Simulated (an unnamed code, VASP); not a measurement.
## PF in VASP and in the unnamed code

```xyz
2
Lattice="2.9412 0.0000 0.0000 0.0000 2.9412 0.0000 0.0000 0.0000 2.9412" Properties=species:S:1:pos:R:3 pbc="T T T"
P     0.0000    0.0000    0.0000
F     1.4706    1.4706    1.4706
```

Alike in both runs: task single point; functional r2SCAN; k mesh 11 × 11 × 11; occupations fermi-dirac, width 0.0914 eV; no spin polarisation.

|  | VASP | unnamed code |
| --- | --- | --- |
| version | VASP 6.6.1 | unnamed code |
| potentials or method | VASP PAW PBE potentials, release 64 (P, F), cutoff 660 eV | PAW plane waves |
| valence electrons in the cell | 12 | 12 |

The unnamed code gave:

```
pressure (GPa) : -0.3
```

Task: Estimate VASP's values.

Result: Pressure (GPa): -0.8.

VASP's potentials were made for PBE, not for r2SCAN.
